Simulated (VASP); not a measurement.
# CdF2 (Fm-3m) in VASP: further runs

Runs on CdF2. Level: PBE. Tasks: single point.

All numbers are computed with VASP 6.6.1; they aren't measurements. Logs are shortened: lines on timing, memory, paths and dates and some standing lists are left out, and cuts for length are marked.

## (1) The cell of the first run

It takes space group Fm-3m (No. 225, cubic). Conventional cell: a = 5.481 Å, b = 5.481 Å, c = 5.481 Å, α = 90.00°, β = 90.00°, γ = 90.00°. Within 3.1 Å of Cd (site symmetry m-3m) lie 8 F at 2.37 Å. F (site symmetry -43m) has 4 Cd at 2.37 Å and 6 F at 2.74 Å within 3.1 Å.

## (2) Single point, PBE

File INCAR:

```
SYSTEM = CdF2
PREC = Accurate
ENCUT = 600
EDIFF = 1E-6
ISMEAR = 0
SIGMA = 0.02
LREAL = .False.
LASPH = .True.
NELM = 120
ALGO = Normal
ISIF = 2
LWAVE = .False.
LCHARG = .False.
GGA = PE
NBANDS = 20
GGA_COMPAT = .False.
```

File KPOINTS:

```
regular mesh
0
Gamma
  8 8 8
  0 0 0
```

File POSCAR:

```
CdF2
1.0
    0.0000000000      2.7406998189      2.7406998189
    2.7406998189      0.0000000000      2.7406998189
    2.7406998189      2.7406998189      0.0000000000
Cd F
1 2
Direct
    0.0000000000      0.0000000000      0.0000000000
    0.2500000000      0.2500000000      0.2500000000
    0.7500000000      0.7500000000      0.7500000000
```

Potentials or basis: VASP PAW PBE potentials, release 64 (Cd, F).

The run is started by

```bash
cat potpaw_PBE.64/Cd/POTCAR potpaw_PBE.64/F/POTCAR > POTCAR
mpirun -np 1 vasp_std > vasp.out
```

OUTCAR:

```text
SYSTEM = CdF2
   PREC = Accurate
   ENCUT = 600
   EDIFF = 1E-6
   ISMEAR = 0
   LREAL = .False.
   LASPH = .True.
   NELM = 120
   ISIF = 2
   GGA = PE

 ion  position               nearest neighbor table
   1  0.000  0.000  0.000-   2 2.37   3 2.37   3 2.37   3 2.37   3 2.37   2 2.37   2 2.37   2 2.37

   2  0.250  0.250  0.250-   1 2.37   1 2.37   1 2.37   1 2.37
   3  0.750  0.750  0.750-   1 2.37   1 2.37   1 2.37   1 2.37

  LATTYP: Found a face centered cubic cell.
 ALAT       =     5.4813996378

  Lattice vectors:

 A1 = (   0.0000000000,   2.7406998189,   2.7406998189)
 A2 = (   2.7406998189,   0.0000000000,   2.7406998189)
 A3 = (   2.7406998189,   2.7406998189,   0.0000000000)

Analysis of symmetry for initial positions (statically):
=====================================================================
 Subroutine PRICEL returns:
 Original cell was already a primitive cell.

 Routine SETGRP: Setting up the symmetry group for a
 face centered cubic supercell.

 Subroutine GETGRP returns: Found 48 space group operations
 (whereof 48 operations were pure point group operations)
 out of a pool of 48 trial point group operations.

The static configuration has the point symmetry O_h .

Analysis of symmetry for dynamics (positions and initial velocities):
=====================================================================
 Subroutine PRICEL returns:
 Original cell was already a primitive cell.

 Routine SETGRP: Setting up the symmetry group for a
 face centered cubic supercell.

 Subroutine GETGRP returns: Found 48 space group operations
 (whereof 48 operations were pure point group operations)
 out of a pool of 48 trial point group operations.

The dynamic configuration has the point symmetry O_h .

 Subroutine INISYM returns: Found 48 space group operations
 (whereof 48 operations are pure point group operations),
 and found     1 'primitive' translations

----------------------------------------------------------------------------------------

                                     Primitive cell

  volume of cell :      41.1732

  direct lattice vectors                    reciprocal lattice vectors
     0.000000000  2.740699819  2.740699819    -0.182435156  0.182435156  0.182435156
     2.740699819  0.000000000  2.740699819     0.182435156 -0.182435156  0.182435156
[... 77 lines left out ...]
 SYSTEM =  CdF2
   PREC   = accura    normal or accurate (medium, high low for compatibility)
   ISTART =      0    job   : 0-new  1-cont  2-samecut
   ICHARG =      2    charge: 1-file 2-atom 10-const
   ISPIN  =      1    spin polarized calculation?
   LNONCOLLINEAR =      F non collinear calculations
   LSORBIT =      F    spin-orbit coupling
   LASPH  =      T    aspherical Exc in radial PAW
   ENCUT  =  600.0 eV  44.10 Ry    6.64 a.u.   7.74  7.74  7.74*2*pi/ulx,y,z
   NELM   =    120;   NELMIN=  2; NELMDL= -5     # of ELM steps
   EDIFF  = 0.1E-05   stopping-criterion for ELM
   LREAL  =      F    real-space projection
   EDIFFG = 0.1E-04   stopping-criterion for IOM
   NSW    =      0    number of steps for IOM
   IBRION =     -1    ionic relax: 0-MD 1-quasi-New 2-CG
   NFREE  =      0    steps in history (QN), initial steepest desc. (CG)
   ISIF   =      2    stress and relaxation
   ISYM   =      2    0-nonsym 1-usesym 2-fastsym
   POTIM  = 0.5000    time-step for ionic-motion
   TEBEG  =    0.0;   TEEND  =   0.0 temperature during run
   PSTRESS=    0.0 pullay stress
   NELECT =      26.0000    total number of electrons
   NUPDOWN=      -1.0000    fix difference up-down
   EMIN   =  10.00;   EMAX   =-10.00  energy-range for DOS
   EFERMI =   0.00;   METHOD = LEGACY
   ISMEAR =     0;   SIGMA  =   0.02  broadening in eV -4-tet -1-fermi 0-gaus
   EFERMI_NEDOS =   21; number of points for ismear=-14 and -15
   IALGO  =     38    algorithm
   IMIX   =      4    mixing-type and parameters
     AMIX     =   0.40;   BMIX     =  1.00
     AMIX_MAG =   1.60;   BMIX_MAG =  1.00
  volume/ion in A,a.u.               =      13.72        92.62
  Fermi-wavevector in a.u.,A,eV,Ry     =   1.404520  2.654157 26.839878  1.972675
  Thomas-Fermi vector in A             =   2.527073
   LORBIT       =      0    0 simple, 1 ext, 2 COOP (PROOUT), +10 PAW based schemes
   GGA     = PE    functional components
   LHFCALC =     F    Hartree Fock is set to
   AEXX    =    0.0000 exact exchange contribution
   IVDW    =     0    specifies the selected vdW correction
   LEPSILON=     F    determine dielectric tensor
   LRPA    =     F    only Hartree local field effects (RPA)
 non-spin polarized calculation
 Gauss-broadening in eV      SIGMA  =   0.02
  energy-cutoff  :      600.00
  volume of cell :       41.17
 maximum number of plane-waves:      1387
   NGX = 15   NGY = 15   NGZ = 15

 number of electron      25.9999991 magnetization

 Free energy of the ion-electron system (eV)
  ---------------------------------------------------
  ext. energy  EPLUGINS =         0.00000000
  ---------------------------------------------------
  free energy    TOTEN  =       -10.90849680 eV

  energy without entropy =      -10.90849680  energy(sigma->0) =      -10.90849680

 E-fermi :  -1.4812     XC(G=0): -10.1342

 val. band max:       -1.6872321146   @ k =  -0.2500   0.5000   0.2500
 cond. band min:       1.2002755436   @ k =   0.0000   0.0000   0.0000
 fundamental gap:      2.8875076583
 Fermi energy:        -1.4811812041

 k-point     1 :       0.0000    0.0000    0.0000
  band No.  band energies     occupation
      1     -22.2204      2.00000
      2     -21.2517      2.00000
      3      -7.1667      2.00000
      4      -7.1667      2.00000
      5      -7.1667      2.00000
      6      -6.1715      2.00000
[... 541 lines left out ...]
     19      16.6544      0.00000
     20      20.1514      0.00000

 [... further k-points ...]
[... 5 lines left out ...]
  --------------------------------------------------------------------------------------
  -------------------------------------------------------------------------------------
  Total        0.0974326      0.0974326      0.0974326      0.0000000      0.0000000      0.0000000
  in kB        3.7914073      3.7914073      3.7914073      0.0000000      0.0000000      0.0000000
  external PRESSURE =       3.7914073 kB  Pullay stress =       0.0000000 kB

 VOLUME and BASIS-vectors are now :
 -----------------------------------------------------------------------------
  energy-cutoff  :      600.00
  volume of cell :       41.17
      direct lattice vectors                 reciprocal lattice vectors
     0.000000000  2.740699819  2.740699819    -0.182435156  0.182435156  0.182435156
     2.740699819  0.000000000  2.740699819     0.182435156 -0.182435156  0.182435156
     2.740699819  2.740699819  0.000000000     0.182435156  0.182435156 -0.182435156

 POSITION                                       TOTAL-FORCE (eV/Angst)
 -----------------------------------------------------------------------------------
      0.00000      0.00000      0.00000         0.000000      0.000000      0.000000
      1.37035      1.37035      1.37035        -0.000000     -0.000000     -0.000000
      4.11105      4.11105      4.11105         0.000000      0.000000      0.000000
 -----------------------------------------------------------------------------------
    total drift:                                0.000000     -0.000000      0.000000

  FREE ENERGIE OF THE ION-ELECTRON SYSTEM (eV)
  ---------------------------------------------------
  free  energy   TOTEN  =       -10.9084967966 eV

  energy  without entropy=      -10.9084967966  energy(sigma->0) =      -10.90849680
```

OSZICAR:

```text
N       E                     dE             d eps       ncg     rms          rms(c)
DAV:   1     0.215527477520E+03    0.21553E+03   -0.16685E+04  1184   0.146E+03
DAV:   2    -0.269288003762E+01   -0.21822E+03   -0.20943E+03  1256   0.361E+02
DAV:   3    -0.126403038017E+02   -0.99474E+01   -0.99145E+01  1312   0.839E+01
DAV:   4    -0.126887934371E+02   -0.48490E-01   -0.48486E-01  1244   0.594E+00
DAV:   5    -0.126889732914E+02   -0.17985E-03   -0.17985E-03  1320   0.330E-01    0.962E+00
DAV:   6    -0.108823193099E+02    0.18067E+01   -0.41716E+00  1480   0.390E+01    0.688E+00
DAV:   7    -0.109278025942E+02   -0.45483E-01   -0.94223E-01  1184   0.878E+00    0.392E+00
DAV:   8    -0.109179752848E+02    0.98273E-02   -0.16186E-01  1200   0.364E+00    0.752E-01
DAV:   9    -0.109078034529E+02    0.10172E-01   -0.38881E-02  1388   0.226E+00    0.983E-02
DAV:  10    -0.109083636335E+02   -0.56018E-03   -0.30904E-03  1200   0.642E-01    0.127E-01
DAV:  11    -0.109084733096E+02   -0.10968E-03   -0.21097E-04  1252   0.151E-01    0.461E-02
DAV:  12    -0.109084950966E+02   -0.21787E-04   -0.69563E-05  1188   0.700E-02    0.194E-02
DAV:  13    -0.109084971775E+02   -0.20809E-05   -0.96760E-06  1244   0.254E-02    0.463E-03
DAV:  14    -0.109084967966E+02    0.38092E-06   -0.10780E-06   988   0.123E-02
   1 F= -.10908497E+02 E0= -.10908497E+02  d E =-.105745E-49
```

stdout:

```text
POSCAR found type information on POSCAR CdF
 POSCAR found :  2 types and       3 ions
 scaLAPACK will be used
 LDA part: xc-table for (Slater+PW92), standard interpolation
 POSCAR, INCAR and KPOINTS ok, starting setup
 FFT: planning ... GRIDC
 FFT: planning ... GRID_SOFT
 FFT: planning ... GRID
 WAVECAR not read
 entering main loop
```

Run time: 44 s. Hardware: 1 thread of Intel Xeon 8259CL, shared host; peak memory 0.18 GiB.

Results:

| Item | Value |
| --- | --- |
| Free energy | -10.9085 eV |
| Pressure | 0.4 GPa |
| Band gap on the k mesh | 2.89 eV (least direct gap 3.45 eV) |

A k mesh can miss the band edges.

## (3) Single point, PBE

File INCAR:

```
  PREC = Accurate
  ENCUT = 600
  EDIFF = 1E-6
  ISMEAR = 0
  SIGMA = 0.02
  LREAL = F
  LASPH = T
  NELM = 120
  ALGO = Normal
  ISIF = 2
  LWAVE = F
  LCHARG = F
  GGA = PE
  NBANDS = 20
  GGA_COMPAT = F
```

File KPOINTS:

```
Automatic mesh
0
Gamma
  8 8 8
```

POSCAR is that of step 2.

Potentials or basis: VASP PAW PBE potentials, release 64 (Cd, F).

The run is started by

```bash
cat potpaw_PBE.64/Cd/POTCAR potpaw_PBE.64/F/POTCAR > POTCAR
mpirun -np 1 vasp_std > vasp.out
```

It took 38 s on 1 thread of Intel Xeon 8259CL, shared host; peak memory 0.18 GiB.

The run converged. Its results:

* Free energy: -10.9085 eV
* Pressure: 0.4 GPa
* Band gap on the k mesh: 2.89 eV (least direct gap 3.45 eV)

Levels at points of the mesh, in eV from the valence-band top:
```
           k point  band 9  band 10  band 11  band 12  band 13  band 14  band 15  band 16  band 17  band 18
(0.00, 0.00, 0.00)   -0.85    -0.85    -0.56    -0.56    -0.56     2.89    12.45    12.45    12.45    17.17
(0.50, 0.00, 0.00)   -2.06    -1.65    -1.65    -0.43    -0.43     6.79     8.98    14.05    14.05    17.82
(0.50, 0.50, 0.00)   -2.69    -2.69    -0.41    -0.08    -0.08     7.58     9.37    11.81    13.82    13.82
```

A k mesh can miss the band edges.
